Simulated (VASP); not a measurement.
ZrO2, 6 atoms in the cell. The typed cell holds 6 atoms: a = 3.621 Å, b = 3.621 Å, c = 5.282 Å, α = 89.91°, β = 89.83°, γ = 90.00°. 

```yaml
Program: VASP 6.6.1
Task: relaxation of cell and atoms
Functional: PBE
Potentials_or_basis: VASP PAW PBE potentials, release 64 (Zr_sv, O)
Cutoff: 600 eV
k_mesh: 6 × 6 × 4
Occupations: gaussian, width 0.02 eV
Spin: no spin polarisation
Dipole_correction: no
Further_INCAR_settings: ALGO = Normal; EDIFF = 1e-07; IBRION = 2; EDIFFG = -0.002; NSW = 100; ISIF = 3
```

Potentials or basis: VASP PAW PBE potentials, release 64 (Zr_sv, O).

Launch:

```console
$ cat potpaw_PBE.64/Zr_sv/POTCAR potpaw_PBE.64/O/POTCAR > POTCAR
$ mpirun -np 1 vasp_std > vasp.out
```

Hardware: 1 thread of Oxide Virtual Turin-like Processor (shared host).

Task: Estimate the wall time of this run.

Result: It took 25 min on 1 thread of Oxide Virtual Turin-like Processor, on a shared host, peak memory 0.26 GiB. Counts: scf iterations 144, k points 76, ion steps 24.
